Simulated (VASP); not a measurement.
# SnSe3 (I4/mmm) in VASP: relaxation of cell and atoms with PBE

Aim: the relaxation of cell and atoms of SnSe3 with PBE.

Everything below comes from runs of VASP 6.6.1. Logs are shortened: lines on timing, memory, paths and dates and some standing lists are left out, and cuts for length are marked.

### 1 The cell of the first run

It takes space group I4/mmm (No. 139, tetragonal). Conventional cell: a = 3.930 Å, b = 3.930 Å, c = 14.430 Å, α = 90.00°, β = 90.00°, γ = 90.00°. Sn (site symmetry 4/mmm) has 4 Se at 2.78 Å within 3.7 Å. Se (site symmetry 4/mmm) has 4 Sn at 2.78 Å within 3.7 Å. Within 3.7 Å of Se (site symmetry -4m2) lie 4 Se at 2.78 Å.

### 2 Relaxation of cell and atoms, PBE

The input, INCAR:

```
  ALGO = Normal
  EDIFF = 1E-7
  EDIFFG = -0.01
  ENCUT = 500
  GGA = PE
  GGA_COMPAT = False
  IBRION = 2
  ISIF = 3
  ISMEAR = 0
  LASPH = True
  LCHARG = False
  LREAL = False
  LWAVE = False
  NELM = 120
  NELMIN = 4
  NSW = 100
  PREC = Accurate
  SIGMA = 0.1
```

The input, KPOINTS:

```
k-points
0
Gamma
  16 16 16
```

The input, POSCAR:

```
SnSe3
1.0
   -1.9647581719      1.9647581719      7.2149769634
    1.9647581719     -1.9647581719      7.2149769634
    1.9647581719      1.9647581719     -7.2149769634
Sn Se
1 3
Direct
    0.0000000000      0.0000000000      0.0000000000
    0.5000000000      0.5000000000      0.0000000000
    0.2500000000      0.7500000000      0.5000000000
    0.7500000000      0.2500000000      0.5000000000
```

Potentials or basis: VASP PAW PBE potentials, release 64 (Sn_d, Se).

Run with:

```
$ cat potpaw_PBE.64/Sn_d/POTCAR potpaw_PBE.64/Se/POTCAR > POTCAR
$ mpirun -np 1 vasp_std > vasp.out
```

OUTCAR:

```text
EDIFF = 1E-7
   EDIFFG = -0.01
   ENCUT = 500
   GGA = PE
   IBRION = 2
   ISIF = 3
   ISMEAR = 0
   LASPH = True
   LREAL = False
   NELM = 120
   NELMIN = 4
   NSW = 100
   PREC = Accurate

 ion  position               nearest neighbor table
   1  0.000  0.000  0.000-   2 2.78   2 2.78   2 2.78   2 2.78
   2  0.500  0.500  0.000-   1 2.78   1 2.78   1 2.78   1 2.78
   3  0.250  0.750  0.500-   4 2.78   4 2.78   4 2.78   4 2.78
   4  0.750  0.250  0.500-   3 2.78   3 2.78   3 2.78   3 2.78

  LATTYP: Found a body centered tetragonal cell.
 ALAT       =     3.9295163438
 C/A-ratio  =     3.6721959306

  Lattice vectors:

 A1 = (  -1.9647581719,   1.9647581719,   7.2149769634)
 A2 = (   1.9647581719,  -1.9647581719,   7.2149769634)
 A3 = (   1.9647581719,   1.9647581719,  -7.2149769634)

Analysis of symmetry for initial positions (statically):
=====================================================================
 Subroutine PRICEL returns:
 Original cell was already a primitive cell.

 Routine SETGRP: Setting up the symmetry group for a
 body centered tetragonal supercell.

 Subroutine GETGRP returns: Found 16 space group operations
 (whereof 16 operations were pure point group operations)
 out of a pool of 16 trial point group operations.

The static configuration has the point symmetry D_4h.

Analysis of symmetry for dynamics (positions and initial velocities):
=====================================================================
 Subroutine PRICEL returns:
 Original cell was already a primitive cell.

 Routine SETGRP: Setting up the symmetry group for a
 body centered tetragonal supercell.

 Subroutine GETGRP returns: Found 16 space group operations
 (whereof 16 operations were pure point group operations)
 out of a pool of 16 trial point group operations.

The dynamic configuration has the point symmetry D_4h.

 Subroutine INISYM returns: Found 16 space group operations
 (whereof 16 operations are pure point group operations),
 and found     1 'primitive' translations

----------------------------------------------------------------------------------------

                                     Primitive cell

  volume of cell :     111.4072

  direct lattice vectors                    reciprocal lattice vectors
    -1.964758172  1.964758172  7.214976963     0.000000000  0.254484245  0.069300291
[... 98 lines left out ...]
   POTIM  = 0.5000    time-step for ionic-motion
   TEBEG  =    0.0;   TEEND  =   0.0 temperature during run
   PSTRESS=    0.0 pullay stress
   NELECT =      32.0000    total number of electrons
   NUPDOWN=      -1.0000    fix difference up-down
   EMIN   =  10.00;   EMAX   =-10.00  energy-range for DOS
   EFERMI =   0.00;   METHOD = LEGACY
   ISMEAR =     0;   SIGMA  =   0.10  broadening in eV -4-tet -1-fermi 0-gaus
   EFERMI_NEDOS =   21; number of points for ismear=-14 and -15
   IALGO  =     38    algorithm
   IMIX   =      4    mixing-type and parameters
     AMIX     =   0.40;   BMIX     =  1.00
     AMIX_MAG =   1.60;   BMIX_MAG =  1.00
  volume/ion in A,a.u.               =      27.85       187.95
  Fermi-wavevector in a.u.,A,eV,Ry     =   1.080158  2.041202 15.874466  1.166740
  Thomas-Fermi vector in A             =   2.216141
   LORBIT       =      0    0 simple, 1 ext, 2 COOP (PROOUT), +10 PAW based schemes
   GGA     = PE    functional components
   LHFCALC =     F    Hartree Fock is set to
   AEXX    =    0.0000 exact exchange contribution
   IVDW    =     0    specifies the selected vdW correction
   LEPSILON=     F    determine dielectric tensor
   LRPA    =     F    only Hartree local field effects (RPA)
 conjugate gradient relaxation of ions
 non-spin polarized calculation
 Gauss-broadening in eV      SIGMA  =   0.10
  energy-cutoff  :      500.00
  volume of cell :      111.41
 maximum number of plane-waves:      2852
   NGX = 29   NGY = 29   NGZ = 29

--------------------------------------- Ionic step        1  -------------------------------------------

 number of electron      32.0000001 magnetization

 Free energy of the ion-electron system (eV)
  ---------------------------------------------------
  ext. energy  EPLUGINS =         0.00000000
  ---------------------------------------------------
  free energy    TOTEN  =       -14.13553116 eV

  energy without entropy =      -14.12488691  energy(sigma->0) =      -14.13020903

------------------------ aborting loop because EDIFF is reached ----------------------------------------

  FORCE on cell =-STRESS in cart. coord.  units (eV):
  Direction    XX          YY          ZZ          XY          YZ          ZX
  --------------------------------------------------------------------------------------
  -------------------------------------------------------------------------------------
  Total       -0.5644168     -0.5644168     -0.2730585      0.0000000      0.0000000      0.0000000
  in kB       -8.1170333     -8.1170333     -3.9269303      0.0000000      0.0000000      0.0000000
  external PRESSURE =      -6.7203323 kB  Pullay stress =       0.0000000 kB
[... 215 lines left out ...]
--------------------------------------- Ionic step        7  -------------------------------------------

 number of electron      32.0000003 magnetization

 Free energy of the ion-electron system (eV)
  ---------------------------------------------------
  ext. energy  EPLUGINS =         0.00000000
  ---------------------------------------------------
  free energy    TOTEN  =       -14.14069395 eV

  energy without entropy =      -14.12981713  energy(sigma->0) =      -14.13525554

 E-fermi :   4.0058     XC(G=0):  -9.3172

 val. band max:        4.0042403043   @ k =  -0.1875   0.5000   0.0625
 cond. band min:       4.0058695747   @ k =  -0.4375   0.1250   0.0000
 fundamental gap:      0.0016292704
 Fermi energy:         4.0058405209

 k-point     1 :       0.0000    0.0000    0.0000
  band No.  band energies     occupation
      1     -17.9254      2.00000
      2     -17.8402      2.00000
      3     -17.8402      2.00000
      4     -17.7783      2.00000
      5     -17.7698      2.00000
      6     -10.7184      2.00000
[... 541 lines left out ...]
     19       7.1050      0.00000
     20       8.7324      0.00000

 [... further k-points ...]

------------------------ aborting loop because EDIFF is reached ----------------------------------------

  FORCE on cell =-STRESS in cart. coord.  units (eV):
  Direction    XX          YY          ZZ          XY          YZ          ZX
  --------------------------------------------------------------------------------------
  -------------------------------------------------------------------------------------
  Total        0.0079861      0.0079861     -0.0042184      0.0000000      0.0000000     -0.0000000
  in kB        0.1181113      0.1181113     -0.0623877      0.0000000      0.0000000     -0.0000000
  external PRESSURE =       0.0579450 kB  Pullay stress =       0.0000000 kB
[... 19 lines left out ...]
  FREE ENERGIE OF THE ION-ELECTRON SYSTEM (eV)
  ---------------------------------------------------
  free  energy   TOTEN  =       -14.1406939459 eV

  energy  without entropy=      -14.1298171265  energy(sigma->0) =      -14.13525554

 reached required accuracy - stopping structural energy minimisation
```

CONTCAR:

```text
SnSe3
   1.00000000000000
    -1.9564693559884589    1.9564693559884589    7.0753678789994661
     1.9564693559884589   -1.9564693559884589    7.0753678789994661
     1.9564693559884589    1.9564693559884589   -7.0753678789994661
  Sn              Se
     1     3
Direct
     0.0000000000000000    0.0000000000000000    0.0000000000000000
     0.5000000000000000    0.5000000000000000    0.0000000000000000
     0.2500000000000000    0.7500000000000000    0.5000000000000000
     0.7500000000000000    0.2500000000000000    0.5000000000000000

  0.00000000E+00  0.00000000E+00  0.00000000E+00
  0.00000000E+00  0.00000000E+00  0.00000000E+00
  0.00000000E+00  0.00000000E+00  0.00000000E+00
  0.00000000E+00  0.00000000E+00  0.00000000E+00
```

Run time: 2.3 h. Hardware: 1 thread of Intel Xeon Platinum 8375C at 2.90GHz (Ice Lake), shared host; peak memory 0.98 GiB.

Results:

* Free energy: -14.1407 eV
* Relaxed volume: 27.08 Å³/atom
* Relaxed cell: a = 7.597 Å, b = 7.597 Å, c = 7.597 Å, α = 150.15°, β = 150.15°, γ = 42.72°
* Space group after relaxing (to 0.1 Å): I4/mmm (No. 139)
* Energy gained by relaxing: 1.3 meV/atom
* Ionic steps: 7
* Pressure after relaxing: 0.0 GPa
* Band gap on the k mesh: zero (bands 16 and 17 overlap by 1.51 eV)

The path:
```csv
step,energy change (eV),largest force (eV/Å),pressure (GPa),volume (Å³)
1,0.0000,0.0000,-0.67,111.41
2,-0.0020,0.0000,0.28,109.53
3,-0.0028,0.0000,-0.06,110.19
4,-0.0036,0.0000,-0.05,109.84
5,-0.0049,0.0000,-0.02,108.89
6,-0.0039,0.0000,0.08,106.99
7,-0.0052,0.0000,0.01,108.33
```

Final structure:
```cif
data_structure
_symmetry_space_group_name_H-M 'P 1'
_symmetry_Int_Tables_number 1
_cell_length_a 7.5971
_cell_length_b 7.5971
_cell_length_c 7.5971
_cell_angle_alpha 150.153
_cell_angle_beta 150.153
_cell_angle_gamma 42.717
_cell_volume 108.33
loop_
_atom_site_label
_atom_site_type_symbol
_atom_site_fract_x
_atom_site_fract_y
_atom_site_fract_z
_atom_site_occupancy
Sn1 Sn 0.00000 0.00000 0.00000 1
Se1 Se 0.50000 0.50000 0.00000 1
Se2 Se 0.25000 0.75000 0.50000 1
Se3 Se 0.75000 0.25000 0.50000 1
```

Levels at points of the mesh, in eV from the Fermi level:
```csv
k point,band 12,band 13,band 14,band 15,band 16,band 17,band 18,band 19,band 20
"(0.00, 0.00, 0.00)",-3.79,-3.12,-3.12,-1.37,0.60,2.78,3.05,3.05,4.58
"(0.50, 0.00, 0.00)",-1.71,-1.51,-1.40,-1.27,-1.19,-0.72,0.81,1.30,1.54
"(0.50, 0.50, 0.00)",-5.52,-5.44,-1.45,-1.43,-1.15,1.26,4.60,4.60,4.99
"(0.50, 0.50, 0.50)",-3.21,-3.21,-3.04,-3.04,0.67,2.70,3.06,3.06,4.26
```

Caveat: spin-orbit coupling is left out, which moves the levels of the heavy elements.
